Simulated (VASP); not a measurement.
Write the native input for VASP 6.6.1 that does the following.

- Task: single point
- Functional: PBE
- Potentials or basis: VASP PAW PBE potentials, release 64 (Ni, O)
- Cutoff: 520 eV
- k mesh: 16 × 16 × 10
- Occupations: gaussian, width 0.1 eV
- Spin: no spin polarisation
- Dipole correction: no
- Further INCAR settings: ALGO = Normal; EDIFF = 1e-06; NBANDS = 24

The structure of NiO lies in POSCAR:

```
NiO
1.0
    2.7524246614      0.0000000000      0.0000000000
    0.0000000000      2.7524246614      0.0000000000
    0.0000000000      0.0000000000      4.9791374372
Ni O
2 2
Direct
    0.0000000000      0.5000000000      0.5000000000
    0.5000000000      0.0000000000      0.0000000000
    0.0000000000      0.0000000000      0.2500000000
    0.0000000000      0.0000000000      0.7500000000
```

This cell differs from its parent crystal: volume scaled by 0.94, then relaxed in part.

The input as run:

INCAR

```
SYSTEM = NiO
PREC = Accurate
ENCUT = 520
EDIFF = 1E-6
ISMEAR = 0
SIGMA = 0.1
LREAL = .FALSE.
LASPH = .TRUE.
NELM = 80
ALGO = Normal
ISIF = 2
LWAVE = .FALSE.
LCHARG = .FALSE.
GGA = PE
NBANDS = 24
```

KPOINTS

```
regular mesh
0
G
  16 16 10
  0 0 0
```

Potentials or basis: VASP PAW PBE potentials, release 64 (Ni, O).

Run with:

```bash
$ cat potpaw_PBE.64/Ni/POTCAR potpaw_PBE.64/O/POTCAR > POTCAR
$ mpirun -np 1 vasp_std > vasp.out
```

Results of the run:

- Pressure: 13.2 GPa
- Band gap on the k mesh: zero (band 16 reaches 7.70 eV, above the bottom of band 17 at 7.34 eV)

Caveat: the run has no spin polarisation; semilocal functionals often make such compounds metallic where correlation or magnetic order opens a gap, which also shifts bond lengths.

It took 79 s on 1 thread of Intel(R) Xeon(R) 6975P-C (Granite Rapids) (shared host), peak memory 0.3 GiB.
